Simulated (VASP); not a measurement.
Runs of VASP 6.6.1 on W. The structure is that of space group Im-3m (No. 229), or close to it. The cells are those of the table. 

| task | cell | smearing | gap on the mesh (eV) | pressure (GPa) | relaxed volume (Å³/atom) |
| --- | --- | --- | --- | --- | --- |
| relaxation of cell and atoms | relaxed from a = 2.741 Å, angles 109.5°, 1 atom | gaussian 0.1 eV | none | 0.0 | (a) |
| single point | a = 2.676 Å, angles 109.5°, 1 atom | gaussian 0.1 eV | none | 23.9 | - |
| relaxation of cell and atoms | relaxed from a = 2.732 Å, angles 109.5°, 1 atom | fermi-dirac 0.15 eV | none | 0.0 | 15.73 |
| single point | a = 2.732 Å, angles 109.5°, 1 atom | gaussian 0.1 eV | none | 0.6 | - |

Alike in all rows: level PBEsol; potentials or basis VASP PAW PBE potentials, release 64 (W_sv); no spin polarisation; k mesh 18 × 18 × 18; cutoff (eV) 500.

Estimate the missing entries.

(a) 15.72.

Caveats: the PAW data sets were made with another functional, which shifts forces and pressure a little; spin-orbit coupling is left out, which moves the levels of the heavy elements; the cell stands under pressure (at least some runs).

A k mesh can miss the band edges, and the runs leave out spin-orbit coupling on W.

A gap of «none» marks levels without a gap at the run's occupations.

Wall times: PBEsol single point (2 runs), 18 to 33 s each; PBEsol cell relaxation (2 runs), 30 to 60 s each. They ran on one MPI rank of Intel Xeon (Emerald Rapids) or Intel Xeon 8481C. Launch command: `mpirun -np 1 vasp_std > vasp.out`. This isn't a like-for-like benchmark. The hosts were shared with other jobs.
